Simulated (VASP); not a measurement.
# BaFePF (P1) in VASP: single point with PBE

Aim: the single point of BaFePF with PBE.

Program: VASP 6.6.1. These are calculated values, not measurements. Logs are shortened: lines on timing, memory, paths and dates and some standing lists are left out, and cuts for length are marked.

**1. The cell of the first run**

The typed cell holds 8 atoms: a = 4.202 Å, b = 4.235 Å, c = 9.371 Å, α = 87.78°, β = 85.73°, γ = 94.09°.

**2. Single point, PBE, collinear spin, antiferromagnetic start**

The input, INCAR:

```
SYSTEM = BaFePF
  PREC = Accurate
  ENCUT = 520
  EDIFF = 1E-6
  ISMEAR = -1
  SIGMA = 0.1
  LREAL = .False.
  LASPH = .True.
  NELM = 150
  ALGO = Normal
  ISIF = 2
  LWAVE = .False.
  LCHARG = .False.
  ISPIN = 2
  MAGMOM = 0 0 4 -4 0 0 0 0
  LORBIT = 11
  LMAXMIX = 4
  GGA = PE
  NBANDS = 44
  LUSENCCL = .False.
```

The input, KPOINTS:

```
Automatic mesh
0
Gamma
  4 4 2
  0 0.5 0
```

The input, POSCAR:

```
BaFePF
1.0
    4.1961040000     -0.1522840000      0.1567740000
   -0.1522840000      4.2319090000      0.0837880000
    0.3565170000      0.1905420000      9.3620310000
Ba Fe P F
2 2 2 2
Direct
    0.2339460000      0.2468670000      0.3377510000
    0.7577910000      0.7306320000      0.6681180000
    0.2517780000      0.7400970000      0.9950760000
    0.7464770000      0.2479940000      0.0062370000
    0.7588290000      0.7628080000      0.1390380000
    0.2571280000      0.2375770000      0.8520510000
    0.2596870000      0.7493130000      0.4999590000
    0.7488490000      0.2448230000      0.4929170000
```

Potentials or basis: VASP PAW PBE potentials, release 64 (Ba_sv, Fe, P, F).

Command:

```console
$ cat potpaw_PBE.64/Ba_sv/POTCAR potpaw_PBE.64/Fe/POTCAR potpaw_PBE.64/P/POTCAR potpaw_PBE.64/F/POTCAR > POTCAR
$ mpirun -np 1 vasp_std > vasp.out
```

OUTCAR:

```text
SYSTEM = BaFePF
   PREC = Accurate
   ENCUT = 520
   EDIFF = 1E-6
   ISMEAR = -1
   LREAL = .False.
   LASPH = .True.
   NELM = 150
   ISIF = 2
   ISPIN = 2
   LORBIT = 11
   GGA = PE

 ion  position               nearest neighbor table
   1  0.234  0.247  0.338-   8 2.41   7 2.56   7 2.66   8 2.70   5 3.39   5 3.45   5 3.59   5 3.62
                             4 3.65   3 3.76   4 3.85   3 3.93   2 4.04   2 4.24   2 4.41   2 4.52
   2  0.758  0.731  0.668-   7 2.53   8 2.68   8 2.68   7 2.72   6 3.21   6 3.49   6 3.52   6 3.55
                             3 3.60   4 3.70   3 3.83   4 3.92   1 4.04   1 4.24   1 4.41   1 4.52
   3  0.252  0.740  0.995-   5 2.40   6 2.45   6 2.56   5 2.60   4 2.86   4 2.89   4 3.05   2 3.60
                             1 3.76   2 3.83   1 3.93
   4  0.746  0.248  0.006-   5 2.37   6 2.50   5 2.55   6 2.60   3 2.86   3 2.89   3 3.05   1 3.65
                             2 3.70   1 3.85   2 3.92
   5  0.759  0.763  0.139-   4 2.37   3 2.40   4 2.55   3 2.60   1 3.39   1 3.45   1 3.59   1 3.62

   6  0.257  0.238  0.852-   3 2.45   4 2.50   3 2.56   4 2.60   2 3.21   2 3.49   2 3.52   2 3.55

   7  0.260  0.749  0.500-   2 2.53   1 2.56   1 2.66   2 2.72
   8  0.749  0.245  0.493-   1 2.41   2 2.68   2 2.68   1 2.70

  LATTYP: Found a triclinic cell.
 ALAT       =     5.7492338976
 B/A-ratio  =     0.7308438352
 C/A-ratio  =     2.2390804351
 COS(alpha) =     0.0072852643
 COS(beta)  =     0.5108653261
 COS(gamma) =     0.6782581981

  Lattice vectors:

 A1 = (  -4.0438200000,  -4.0796250000,  -0.2405620000)
 A2 = (  -4.1961040000,   0.1522840000,  -0.1567740000)
 A3 = (  -0.0519490000,  -8.6543600000,  -9.5296070000)

Analysis of symmetry for initial positions (statically):
=====================================================================
 Subroutine PRICEL returns:
 Original cell was already a primitive cell.

 Routine SETGRP: Setting up the symmetry group for a
 triclinic supercell.

 Subroutine GETGRP returns: Found  1 space group operations
 (whereof  1 operations were pure point group operations)
 out of a pool of  2 trial point group operations.

The static configuration has the point symmetry C_1 .

Analysis of symmetry for dynamics (positions and initial velocities):
=====================================================================
 Subroutine PRICEL returns:
 Original cell was already a primitive cell.

 Routine SETGRP: Setting up the symmetry group for a
 triclinic supercell.

 Subroutine GETGRP returns: Found  1 space group operations
 (whereof  1 operations were pure point group operations)
 out of a pool of  2 trial point group operations.
[... 162 lines left out ...]
  ---------------------------------------------------
  free energy    TOTEN  =       -48.40446452 eV

  energy without entropy =      -48.22861915  energy(sigma->0) =      -48.31654184

 E-fermi :   3.9852     XC(G=0):  -9.6544

 val. band max:        3.9624910093   @ k =  -0.2500   0.1250   0.5000
 cond. band min:       4.0417577134   @ k =  -0.2500   0.3750   0.5000
 fundamental gap:      0.0792667041
 Fermi energy:         3.9851797597

 spin component 1

 k-point     1 :       0.0000    0.1250    0.0000
  band No.  band energies     occupation
      1     -24.0651      1.00000
      2     -23.8344      1.00000
      3     -20.3284      1.00000
      4     -20.2628      1.00000
      5      -9.3103      1.00000
      6      -9.1974      1.00000
[... 709 lines left out ...]
     41       8.8214      0.00000
     42       8.9863      0.00000
 Fermi energy:         3.9851797597

 spin component 2

 k-point     1 :       0.0000    0.1250    0.0000
  band No.  band energies     occupation
      1     -24.0650      1.00000
      2     -23.8344      1.00000
      3     -20.3275      1.00000
      4     -20.2637      1.00000
      5      -9.3088      1.00000
      6      -9.1981      1.00000
[... 709 lines left out ...]
     41       8.8128      0.00000
     42       8.9895      0.00000
 [bands above 42 left out]

------------------------ aborting loop because EDIFF is reached ----------------------------------------

  FORCE on cell =-STRESS in cart. coord.  units (eV):
  Direction    XX          YY          ZZ          XY          YZ          ZX
  --------------------------------------------------------------------------------------
  -------------------------------------------------------------------------------------
  Total       -3.4823820     -5.6004443     -2.1974674      2.1636388     -2.0134390     -3.9231848
  in kB      -33.6682394    -54.1460121    -21.2454749     20.9184142    -19.4662577    -37.9299930
  external PRESSURE =     -36.3532421 kB  Pullay stress =       0.0000000 kB

 VOLUME and BASIS-vectors are now :
 -----------------------------------------------------------------------------
  energy-cutoff  :      520.00
  volume of cell :      165.72
      direct lattice vectors                 reciprocal lattice vectors
     4.196104000 -0.152284000  0.156774000     0.238981768  0.008783414 -0.009279469
    -0.152284000  4.231909000  0.083788000     0.008783415  0.236718057 -0.005152319
     0.356517000  0.190542000  9.362031000    -0.004080533 -0.002265656  0.107015933

 POSITION                                       TOTAL-FORCE (eV/Angst)
 -----------------------------------------------------------------------------------
      1.06448      1.07345      3.21940         0.838775      0.168615     -0.992773
      3.30670      3.10387      6.43496        -0.272016      0.154283      0.399588
      1.29854      3.28329      9.41742         0.014866      0.145879      0.072973
      3.09675      0.93700      0.19620         0.195576      0.047199     -0.497441
      3.11753      3.13907      1.48456        -0.330598     -0.442057     -1.330062
      1.34653      1.12860      8.03714        -0.040811      0.087751      1.831104
      1.15381      3.22674      4.78413         0.198146     -0.237062     -0.011133
      3.28070      1.01595      4.75262        -0.603938      0.075393      0.527744
 -----------------------------------------------------------------------------------
    total drift:                               -0.000651     -0.000851      0.000039

  FREE ENERGIE OF THE ION-ELECTRON SYSTEM (eV)
  ---------------------------------------------------
  free  energy   TOTEN  =       -48.4044645216 eV

  energy  without entropy=      -48.2286191508  energy(sigma->0) =      -48.31654184

 total charge

# of ion       s       p       d       tot
------------------------------------------
    1        2.006   5.633   0.293   7.932
    2        2.005   5.629   0.278   7.912
    3        0.354   0.359   6.171   6.884
    4        0.354   0.359   6.170   6.883
    5        1.029   1.434   0.000   2.462
    6        1.030   1.424   0.000   2.453
    7        1.738   4.370   0.000   6.108
    8        1.738   4.373   0.000   6.111
--------------------------------------------------
tot         10.253  23.581  12.912  46.746

 magnetization (x)

# of ion       s       p       d       tot
------------------------------------------
    1        0.000  -0.000  -0.001  -0.001
    2       -0.000   0.000   0.001   0.001
    3        0.025   0.044   2.499   2.568
    4       -0.026  -0.044  -2.508  -2.578
    5        0.000   0.003   0.000   0.003
    6       -0.001  -0.004   0.000  -0.005
    7        0.000  -0.001   0.000  -0.001
    8        0.000   0.001   0.000   0.001
--------------------------------------------------
tot         -0.001  -0.001  -0.009  -0.011
```

OSZICAR:

```text
N       E                     dE             d eps       ncg     rms          rms(c)
DAV:   1     0.596134818406E+03    0.59613E+03   -0.25354E+04  2816   0.130E+03
DAV:   2     0.258802105773E+02   -0.57025E+03   -0.53237E+03  3012   0.331E+02
DAV:   3    -0.507294755765E+02   -0.76610E+02   -0.74104E+02  3572   0.140E+02
[... 12 lines left out ...]
DAV:  16    -0.484043995867E+02   -0.92614E-04   -0.36557E-04  3808   0.160E-01    0.536E-02
DAV:  17    -0.484044519808E+02   -0.52394E-04   -0.83086E-05  4016   0.591E-02    0.318E-02
DAV:  18    -0.484044625396E+02   -0.10559E-04   -0.25950E-05  3832   0.292E-02    0.179E-02
DAV:  19    -0.484044645038E+02   -0.19643E-05   -0.74656E-06  3760   0.160E-02    0.107E-02
DAV:  20    -0.484044645216E+02   -0.17745E-07   -0.19097E-06  2328   0.970E-03
   1 F= -.48404465E+02 E0= -.48316542E+02  d E =-.175845E+00  mag=    -0.0121
```

Run time: 2.2 min. Hardware: 1 × NVIDIA H100 80GB with 1 thread of AMD EPYC 7R13 (Zen 3), shared host; peak memory 1.5 GiB.

Results:

```
Free energy                                           : -48.4045 eV
Pressure                                              : -3.6 GPa
Largest force                                         : 1.834 eV/Å
Band gap on the k mesh                                : zero (filled and empty bands overlap)
Net moment                                            : -0.01 μB per cell
Site moments                                          : Ba -0.00, +0.00; Fe +2.57, -2.58; P +0.00, -0.01; F -0.00, +0.00 μB
Valence electrons inside the program's atomic spheres : Ba 7.93, 7.91; Fe 6.88; P 2.46, 2.45; F 6.11
```

Forces in eV/Å, atoms in the order of the input:
```
Ba   0.839  0.169 -0.993
Ba  -0.272  0.154  0.400
Fe   0.015  0.146  0.073
Fe   0.196  0.047 -0.497
P   -0.331 -0.442 -1.330
P   -0.041  0.088  1.831
F    0.198 -0.237 -0.011
F   -0.604  0.075  0.528
```

Levels at points of the mesh, in eV from the Fermi level:
Spin up:
```tsv
k point	band 27	band 28	band 29	band 30	band 31	band 32	band 33	band 34
(0.00, 0.12, 0.00)	-1.11	-0.84	-0.61	-0.11	0.34	0.54	1.20	1.57
```
Spin down:
| k point | band 27 | band 28 | band 29 | band 30 | band 31 | band 32 | band 33 | band 34 |
| --- | --- | --- | --- | --- | --- | --- | --- | --- |
| (0.00, 0.12, 0.00) | -1.12 | -0.85 | -0.65 | -0.11 | 0.33 | 0.58 | 1.24 | 1.60 |

Caveat: the k points lie up to 0.38 Å⁻¹ apart; spin-orbit coupling is left out, which moves the levels of the heavy elements; forces of over 1 eV/Å act on the atoms, so gaps and moduli don't describe the material at rest. With open d or f shells a metallic result of PBE can be an artefact of self-interaction; +U or a hybrid may open a gap.
